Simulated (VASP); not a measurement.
A run of VASP 6.6.1 is set up as follows.

File INCAR:

```
  PREC = Accurate
  ENCUT = 500
  EDIFF = 1E-6
  ISMEAR = 0
  SIGMA = 0.02
  LREAL = False
  LASPH = True
  NELM = 120
  ALGO = Normal
  ISIF = 2
  LWAVE = False
  LCHARG = False
  GGA = PE
  IVDW = 12
  NBANDS = 16
  GGA_COMPAT = False
```

File KPOINTS:

```
Automatic mesh
0
Gamma
  10 10 10
```

Contents of POSCAR:

```
ZnS
1.0
    0.0000000000      2.6878829246      2.6878829246
    2.6878829246      0.0000000000      2.6878829246
    2.6878829246      2.6878829246      0.0000000000
Zn S
1 1
Direct
    0.0000000000      0.0000000000      0.0000000000
    0.2500000000      0.2500000000      0.2500000000
```

Potentials or basis: VASP PAW PBE potentials, release 64 (Zn, S).

Command:

```sh
$ cat potpaw_PBE.64/Zn/POTCAR potpaw_PBE.64/S/POTCAR > POTCAR
$ mpirun -np 1 vasp_std > vasp.out
```

**Question.** Predict the pressure.

**Answer.** 0.2 GPa.

**Question.** What does it give for the dispersion energy per atom?

**Answer.** -0.314 eV.

Cost: the PBE+D3(BJ) single point behind this (2 atoms in its input) took 36 s of wall time on one MPI rank of Intel Xeon 8481C. The host was shared with other jobs.
